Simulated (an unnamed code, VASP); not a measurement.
**SnO2: VASP beside the unnamed code**

```
Sn O
1.0
     3.32990    0.00000    0.00000
     0.00000    3.32990    0.00000
     0.00000    0.00000    4.86321
Sn O
2 4
Direct
  0.50000 0.50000 0.50000
  0.00000 0.00000 0.00000
  0.00000 0.50000 0.69325
  0.50000 0.00000 0.80675
  0.50000 0.00000 0.30675
  0.00000 0.50000 0.19325
```

Alike in both runs: task relaxation of cell and atoms; functional PBE; k mesh 6 × 6 × 4; occupations gaussian, width 0.1 eV; no spin polarisation.

```csv
,VASP,unnamed code
version,VASP 6.6.1,unnamed code
potentials or method,"VASP PAW PBE potentials, release 64 (Sn_d, O), cutoff 600 eV","scalar-relativistic, plane waves, PAW"
valence electrons in the cell,52,52
```

|  | VASP | unnamed code | unnamed code less VASP |
| --- | --- | --- | --- |
| gap on the k mesh at the Fermi level, each at its own relaxed structure (eV) | 0.73 | 0.78 | +0.047 |
| relaxed volume (Å³/atom) | 11.86 | 11.91 | +0.049 |
| relaxed cell length with the largest relative difference (Å) | 5.495 | 5.533 | +0.0387 |

Noted on VASP's run: the volume moved by over 15 %.

Time and hardware:

|  | VASP | unnamed code |
| --- | --- | --- |
| wall time | not given | 33 s |
| run on | 1 core | 2 threads |
| processor | Intel Xeon 6975P-C (Granite Rapids) | Arm Neoverse N1 |
| launch command | `mpirun -np 1 vasp_std > vasp.out` | `dft run input.yaml --threads 2 --pin off --max-ram 5120MiB --backend cpu --events-out ev --progress --plain --runs-dir out` |

Each time is that of a single run on a host shared with other jobs, which can slow it. The unnamed code's time covers its whole relaxation, of 10 steps. The unnamed code was a development build.
